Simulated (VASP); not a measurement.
A run of VASP 6.6.1 is set up as follows.

INCAR

```
SYSTEM = WS2
ALGO = Normal
DIPOL = 0.5 0.5 0.500
EDIFF = 1E-7
EDIFFG = -0.003
ENCUT = 450
GGA = PE
GGA_COMPAT = .FALSE.
IBRION = 2
IDIPOL = 3
ISIF = 2
ISMEAR = 0
IVDW = 12
LASPH = .TRUE.
LCHARG = .FALSE.
LDIPOL = .TRUE.
LREAL = .FALSE.
LWAVE = .FALSE.
NELM = 120
NELMDL = -8
NELMIN = 4
NSW = 60
PREC = Accurate
SIGMA = 0.02
```

File KPOINTS:

```
k-points
0
G
  12 12 1
  0 0 0
```

POSCAR

```
WS2
1.0
    3.1341073008      0.0000000000      0.0000000000
   -1.5670536504      2.7142165407      0.0000000000
    0.0000000000      0.0000000000     32.2996392941
S W
2 1
Direct
    0.3333333333      0.6666666667      0.4512038790
    0.3333333333      0.6666666667      0.5487961210
    0.6666666667      0.3333333333      0.5000000000
```

Potentials or basis: VASP PAW PBE potentials, release 64 (S, W_sv).

Command:

```bash
$ cat potpaw_PBE.64/S/POTCAR potpaw_PBE.64/W_sv/POTCAR > POTCAR
$ mpirun -np 1 vasp_std > vasp.out
```

(1) Estimate the band gap on the k mesh.

(2) Estimate the dispersion energy per atom.

(3) Predict the energy gained by relaxing.

Answers

(1) 1.95 eV, indirect (least direct gap 2.04 eV).

(2) -0.315 eV.

(3) 0.6 meV/atom.

Caveat: the cell differs from its parent crystal (equal strain along x and y -0.008); spin-orbit coupling is left out, which moves the levels of the heavy elements.

Run time: the PBE+D3(BJ) relaxation behind this (3 atoms in its input) took 2.6 min on one MPI rank of Intel Xeon Platinum 8488C (Sapphire Rapids). The host was shared with other jobs.
